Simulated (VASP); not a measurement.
A run of VASP 6.6.1 is set up as follows.

INCAR

```
SYSTEM = Al24N23
PREC = Accurate
ENCUT = 520
EDIFF = 1E-8
ISMEAR = -1
SIGMA = 0.01
LREAL = Auto
LASPH = .TRUE.
NELM = 80
ALGO = Normal
ISIF = 2
LWAVE = .FALSE.
LCHARG = .FALSE.
GGA = PE
LEFG = .TRUE.
NELECT = 184.0
NBANDS = 122
LUSENCCL = .FALSE.
```

Contents of KPOINTS:

```
Automatic mesh
0
G
  3 4 2
  0 0 0
```

POSCAR

```
Al24N23
1.0
    9.3390000000      0.0000000000      0.0000000000
   -3.1130000000      5.3918741640      0.0000000000
    0.0000000000      0.0000000000      9.9620000000
Al N
24 23
Direct
    0.1111111111      0.3333333334      0.0000000000
    0.1111111111      0.3333333334      0.5000000000
    0.1111111111      0.8333333334      0.0000000000
    0.1111111111      0.8333333334      0.5000000000
    0.4444444444      0.3333333334      0.0000000000
    0.4444444444      0.3333333334      0.5000000000
    0.4444444444      0.8333333334      0.0000000000
    0.4444444444      0.8333333334      0.5000000000
    0.7777777778      0.3333333334      0.0000000000
    0.7777777778      0.3333333334      0.5000000000
    0.7777777778      0.8333333334      0.0000000000
    0.7777777778      0.8333333334      0.5000000000
    0.2222222222      0.1666666666      0.2500000000
    0.2222222222      0.1666666666      0.7500000000
    0.2222222222      0.6666666666      0.2500000000
    0.2222222222      0.6666666666      0.7500000000
    0.5555555556      0.1666666666      0.2500000000
    0.5555555556      0.1666666666      0.7500000000
    0.5555555556      0.6666666666      0.2500000000
    0.5555555556      0.6666666666      0.7500000000
    0.8888888889      0.1666666666      0.2500000000
    0.8888888889      0.1666666666      0.7500000000
    0.8888888889      0.6666666666      0.2500000000
    0.8888888889      0.6666666666      0.7500000000
    0.1111111111      0.3333333334      0.6900000000
    0.1111111111      0.8333333334      0.1900000000
    0.1111111111      0.8333333334      0.6900000000
    0.4444444444      0.3333333334      0.1900000000
    0.4444444444      0.3333333334      0.6900000000
    0.4444444444      0.8333333334      0.1900000000
    0.4444444444      0.8333333334      0.6900000000
    0.7777777778      0.3333333334      0.1900000000
    0.7777777778      0.3333333334      0.6900000000
    0.7777777778      0.8333333334      0.1900000000
    0.7777777778      0.8333333334      0.6900000000
    0.2222222222      0.1666666666      0.4400000000
    0.2222222222      0.1666666666      0.9400000000
    0.2222222222      0.6666666666      0.4400000000
    0.2222222222      0.6666666666      0.9400000000
    0.5555555556      0.1666666666      0.4400000000
    0.5555555556      0.1666666666      0.9400000000
    0.5555555556      0.6666666666      0.4400000000
    0.5555555556      0.6666666666      0.9400000000
    0.8888888889      0.1666666666      0.4400000000
    0.8888888889      0.1666666666      0.9400000000
    0.8888888889      0.6666666666      0.4400000000
    0.8888888889      0.6666666666      0.9400000000
```

Potentials or basis: VASP PAW PBE potentials, release 64 (Al, N).

Launch:

```console
$ cat potpaw_PBE.64/Al/POTCAR potpaw_PBE.64/N/POTCAR > POTCAR
$ mpirun -np 1 vasp_std > vasp.out
```

What does it give for the largest force?

1.854 eV/Å.

Forces on the atoms (eV/Å):
```
Al   0.013  0.008 -1.854
Al   0.011  0.008  0.384
Al  -0.155 -0.079 -0.488
Al  -0.272 -0.149 -0.013
Al   0.160  0.087 -0.426
Al   0.154  0.159 -0.155
Al   0.148  0.097 -0.374
Al   0.199  0.049 -0.174
Al  -0.193  0.105 -0.434
Al  -0.179  0.174 -0.153
Al  -0.013 -0.220 -0.383
Al   0.055 -0.241 -0.177
Al   1.364 -0.614  0.463
Al  -0.159  0.032 -0.347
Al   0.177  1.503  0.449
Al  -0.060 -0.163 -0.341
Al  -0.045 -0.118  0.132
Al   0.034  0.039 -0.173
Al  -0.013  0.086  0.025
Al   0.027 -0.010 -0.155
Al  -1.320 -0.807  0.342
Al   0.139  0.088 -0.368
Al  -0.192 -0.068  0.067
Al   0.048  0.008 -0.140
N    0.005  0.001  0.131
N   -0.161 -0.095  0.030
N    0.108  0.066  0.114
N   -0.555  0.117  0.129
N   -0.039 -0.053  0.162
N   -0.260 -0.592  0.123
N   -0.067 -0.003  0.161
N    0.582  0.067  0.135
N    0.032 -0.068  0.196
N    0.437  0.516  0.143
N   -0.046  0.061  0.196
N   -0.395  0.204 -0.493
N   -0.235  0.121  0.988
N   -0.025 -0.444 -0.488
N   -0.017 -0.263  0.974
N   -0.013 -0.033  0.112
N   -0.018 -0.038  0.351
N   -0.017  0.011  0.136
N   -0.017  0.013  0.307
N    0.409  0.241 -0.414
N    0.259  0.153  0.941
N    0.053  0.024  0.058
N    0.049  0.023  0.303
```

Caveat: the cell carries a net charge on a neutralising background, which shifts energy and pressure; the cell differs from its parent crystal (atoms taken out); without QUAD_EFG the Cq values of the log hold for a quadrupole moment of 1 mb, not for the nuclei.

The VASP run behind this (47 atoms in its input) needed 72 s (wall time) on one NVIDIA H100 GPU, with one MPI rank of Intel Xeon 8481C. The host was shared with other jobs.
